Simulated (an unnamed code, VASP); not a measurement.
## Two plane-wave programs on Be

File INCAR:

```
ALGO     = Normal         # electronic algorithm
EDIFF    = 1E-7           # SCF threshold, eV
EDIFFG   = -0.04          # ionic threshold
ENCUT    = 600            # plane-wave cutoff, eV
GGA      = PS             # functional
GGA_COMPAT= False        
IBRION   = 2              # ionic algorithm
ISIF     = 3              # what is computed and relaxed
ISMEAR   = 0              # smearing method
LASPH    = True           # aspherical terms in the spheres
LCHARG   = False          # write CHGCAR
LREAL    = False          # projectors in reciprocal space
LWAVE    = False          # write WAVECAR
NELM     = 120            # most SCF steps
NELMIN   = 4            
NSW      = 90             # ionic steps
PREC     = Accurate       # precision mode
SIGMA    = 0.1            # smearing width, eV
```

The input KPOINTS:

```
k-points
0
Gamma
  8 8 6
```

The input POSCAR:

```
Be
1.0
    1.2552087572     -3.9817800455      0.0000000000
    1.2552087572      3.9817800455      0.0000000000
    0.0000000000      0.0000000000      3.3219422094
Be
4
Direct
    0.0980000000      0.9020000000      0.9100000000
    0.5980000000      0.4020000000      0.5900000000
    0.9020000000      0.0980000000      0.0900000000
    0.4020000000      0.5980000000      0.4100000000
```

Input for the unnamed code:

```yaml
crystal:
  lattice:
    - [1.2552087572, -3.9817800455, 0.0]
    - [1.2552087572, 3.9817800455, 0.0]
    - [0.0, 0.0, 3.3219422094]
  atoms:
    - { symbol: Be, position: [0.098, 0.902, 0.91] }
    - { symbol: Be, position: [0.598, 0.402, 0.59] }
    - { symbol: Be, position: [0.902, 0.098, 0.09] }
    - { symbol: Be, position: [0.402, 0.598, 0.41] }
basis:
  ecutwfc: 420
kpoints:
  mp_grid: { grid: [8, 8, 6] }
hamiltonian:
  xc: pbesol
scf:
  occupations: { method: gaussian, width: 0.1 }
  lower_state_search: "off"
output:
  forces: true
  stress: true
  eigenvalues: true
relax:
  adjacent_minimum: "off"
  f_tol: 0.04
  max_steps: 70
  cell: { stress_tol: 0.4 }
```

Alike in both runs: task relaxation of cell and atoms; functional PBEsol; k mesh 8 × 8 × 6; occupations gaussian, width 0.1 eV; no spin polarisation.

```csv
,VASP,unnamed code
version,VASP 6.6.1,unnamed code
potentials or method,"VASP PAW PBE potentials, release 64 (Be)","scalar-relativistic, plane waves, PAW"
plane-wave cutoff (eV),600,420
valence electrons in the cell,8,8
```

```csv
,VASP,unnamed code,unnamed code less VASP
"gap on the k mesh at the Fermi level, each at its own relaxed structure (eV)",none,none,-
relaxed volume (Å³/atom),8.85,8.82,-0.027
relaxed length of the cell vector where the two differ most in proportion (Å),3.612,3.608,-0.0032
```

VASP's potentials were made for PBE, not for PBEsol. A gap of «none» marks a metal or a gap that the smearing closes.
